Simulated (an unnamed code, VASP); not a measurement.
One calculation of SiC, two programs

```
C Si
1.0
    -4.65667   -4.63390    0.13464
    -0.14263    4.64128    4.39530
    -4.44941    4.56159   -4.17381
C Si
12 12
Direct
  0.54060 0.99455 0.04638
  0.32495 0.12301 0.69024
  0.50133 0.48259 0.97847
  0.74291 0.67661 0.67646
  0.72610 0.91492 0.36107
  0.78449 0.13204 0.94190
  0.46529 0.40563 0.17381
  0.76009 0.64818 0.88710
  0.70164 0.86266 0.56349
  0.25622 0.92245 0.58476
  0.55934 0.98750 0.25740
  0.93526 0.95677 0.26628
  0.93803 0.95257 0.01576
  0.81746 0.15373 0.69090
  0.63844 0.31143 0.30874
  0.19039 0.29798 0.29422
  0.94629 0.48601 0.95160
  0.38311 0.72434 0.64416
  0.20901 0.90102 0.34634
  0.34614 0.14245 0.94110
  0.64003 0.37561 0.59553
  0.19943 0.32175 0.59658
  0.02044 0.53136 0.24636
  0.36269 0.68308 0.93885
```

Alike in both runs: task single point; functional PBE; k mesh 6 × 6 × 5; occupations gaussian, width 0.1 eV; no spin polarisation.

```csv
,VASP,unnamed code
version,VASP 6.6.1,unnamed code
potentials or method,"VASP PAW PBE potentials, release 64 (C, Si)","scalar-relativistic, plane waves, PAW"
plane-wave cutoff (eV),520,420
valence electrons in the cell,96,96
```

The unnamed code gave:

| Property | Result |
| --- | --- |
| gap on the k mesh at the Fermi level (eV) | none |
| pressure (GPa) | 0.0 |
| traceless stress, the component that is largest in VASP (GPa) | -0.03 |
| rms of the force components (eV/Å) | 0.012 |

Problem. What did VASP give for the same quantities?

Solution. gap on the k mesh at the Fermi level (eV): none; pressure (GPa): 0.0; traceless stress, the component that is largest in VASP (GPa): -0.06; rms of the force components (eV/Å): 0.016.

Atom by atom the forces differ by 0.012 eV/Å (rms over components). A gap of «none» marks a metal or a gap that the smearing closes.

Run times:

|  | VASP | unnamed code |
| --- | --- | --- |
| wall time | not given | 35 s |
| run on | 1 core | 4 threads |
| processor | virtual AMD Turin | Intel Xeon 6975P-C (Granite Rapids) |
| launch command | `mpirun -np 1 vasp_std > vasp.out` | `dft run input.yaml --threads 4 --pin off --max-ram 9216MiB --backend cpu --events-out ev --progress --plain --runs-dir out` |

Each time is that of a single run on a shared host, so it is rough. A run may also have computed things that aren't shown. The unnamed code was a development build.
